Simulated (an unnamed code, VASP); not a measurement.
**SiO2: VASP beside the unnamed code**

```
Si O
1.0
     8.23903    0.00000    0.00000
     0.00000    8.23903    0.00000
     0.00000    0.00000    5.55898
Si O
8 16
Direct
  0.31385 0.93126 0.50000
  0.68615 0.93126 0.00000
  0.68615 0.06874 0.50000
  0.93126 0.68615 0.00000
  0.93126 0.31385 0.50000
  0.31385 0.06874 0.00000
  0.06874 0.31385 0.00000
  0.06874 0.68615 0.50000
  0.50000 0.00000 0.50000
  0.23645 0.00000 0.25000
  0.23645 0.00000 0.75000
  0.26575 0.73425 0.50000
  0.76355 0.00000 0.75000
  0.76355 0.00000 0.25000
  0.73425 0.73425 0.00000
  0.50000 0.00000 0.00000
  0.73425 0.26575 0.50000
  0.00000 0.50000 0.00000
  0.00000 0.76355 0.75000
  0.00000 0.76355 0.25000
  0.00000 0.23645 0.25000
  0.00000 0.23645 0.75000
  0.00000 0.50000 0.50000
  0.26575 0.26575 0.00000
```

Alike in both runs: task single point; functional PBE; k mesh 4 × 4 × 4; occupations gaussian, width 0.02 eV; no spin polarisation.

```csv
,VASP,unnamed code
version,VASP 6.6.1,unnamed code
potentials or method,"VASP PAW PBE potentials, release 64 (Si, O)","scalar-relativistic, plane waves, PAW"
plane-wave cutoff (eV),520,420
valence electrons in the cell,128,128
```

|  | VASP | unnamed code | unnamed code less VASP |
| --- | --- | --- | --- |
| gap on the k mesh at the Fermi level (eV) | 4.80 | 4.81 | +0.005 |
| least direct gap on the mesh (eV) | 4.80 | 4.81 | +0.005 |

Run times:

- unnamed code: 69 s of wall time on 1 thread of an Intel Xeon Platinum 8488C (Sapphire Rapids), started by `dft run input.yaml --threads 1 --pin off --max-ram 2560MiB --backend cpu --events-out ev --progress --plain --runs-dir out`.

Each time is that of a single run on a host shared with other jobs, which can slow it. A time includes anything else that the run computed. The unnamed code was a development build.
